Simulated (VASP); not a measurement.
The system is RbGeN.

```
Rb Ge N
1.0
     3.31113   -2.82128    0.00000
     3.31113    2.82128    0.00000
    -1.13844    0.00000    4.18335
Rb Ge N
1 1 1
Direct
  0.00000 0.00000 0.00000
  0.50000 0.50000 0.00000
  0.50000 0.50000 0.50000
```

* Program: VASP 6.6.1
* Task: relaxation of cell and atoms
* Functional: PBE
* Potentials or basis: VASP PAW PBE potentials, release 64 (Rb_sv, Ge_d, N)
* Cutoff: 600 eV
* k mesh: 4 × 4 × 4
* Occupations: gaussian, width 0.1 eV
* Spin: no spin polarisation

At the start: pressure -0.3 GPa; volume 26.05 Å³/atom.

Problem. How do energy, volume and symmetry change on relaxing?

Solution. Over 24 steps the energy falls by 513.9 meV/atom and the volume is 28.66 Å³/atom (+10.0 %); space group Immm (No. 71, to 0.05 Å).

The path:
| step | energy change (eV) | largest force (eV/Å) | pressure (GPa) | volume (Å³) |
| --- | --- | --- | --- | --- |
| 1 | 0.0000 | 0.0000 | -0.31 | 78.16 |
| 2 | -1.0352 | 0.0000 | 7.83 | 75.73 |
| 3 | -1.1998 | 0.0000 | 5.19 | 76.62 |
| 4 | -1.4077 | 0.0000 | 0.74 | 85.56 |
| 5 | -1.4204 | 0.0000 | -1.25 | 91.67 |
| 6 | -1.4250 | 0.0000 | -0.76 | 89.77 |
| 7 | -1.4461 | 0.0000 | -0.02 | 90.59 |
| 8 | -1.4462 | 0.0000 | -0.08 | 90.56 |
| 9 | -1.4583 | 0.0000 | -0.22 | 90.61 |
| 10 | -1.4915 | 0.0000 | -0.65 | 90.60 |
| 11 | -1.5112 | 0.0000 | -1.29 | 89.77 |
| 12 | -1.5136 | 0.0000 | -1.04 | 90.30 |
| 13 | -1.5229 | 0.0000 | -0.73 | 89.41 |
| 14 | -1.5318 | 0.0000 | -0.12 | 87.76 |
| 15 | -1.5323 | 0.0000 | 0.03 | 87.28 |
| 16 | -1.5349 | 0.0000 | 0.02 | 87.07 |
| 17 | -1.5381 | 0.0000 | -0.09 | 86.66 |
| 18 | -1.5378 | 0.0000 | -0.22 | 85.82 |
| 19 | -1.5391 | 0.0000 | -0.12 | 86.28 |
| 20 | -1.5411 | 0.0000 | 0.12 | 85.86 |
| 21 | -1.5412 | 0.0000 | 0.11 | 85.77 |
| 22 | -1.5411 | 0.0000 | 0.23 | 85.59 |
| 23 | -1.5412 | 0.0000 | 0.21 | 85.71 |
| 24 | -1.5418 | 0.0000 | 0.10 | 85.97 |

Final structure:
```yaml
crystal:
  lattice:
    - [3.67704, -3.51687, -0.39464]
    - [3.67704, 3.51687, -0.39464]
    - [-1.67448, 0.00000, 3.50383]
  atoms:
    - { symbol: Rb, position: [0.00000, 0.00000, 0.00000] }
    - { symbol: Ge, position: [0.50000, 0.50000, 0.00000] }
    - { symbol: N, position: [0.50000, 0.50000, 0.50000] }
```

Caveat: the k points lie up to 0.48 Å⁻¹ apart in the final cell.

The PBE cell relaxation behind this (3 atoms in its input) took 6.7 min of wall time on one MPI rank of Intel Xeon Platinum 8488C (Sapphire Rapids). Command: `mpirun -np 1 vasp_std > vasp.out`. The host was shared, so the time is rough.
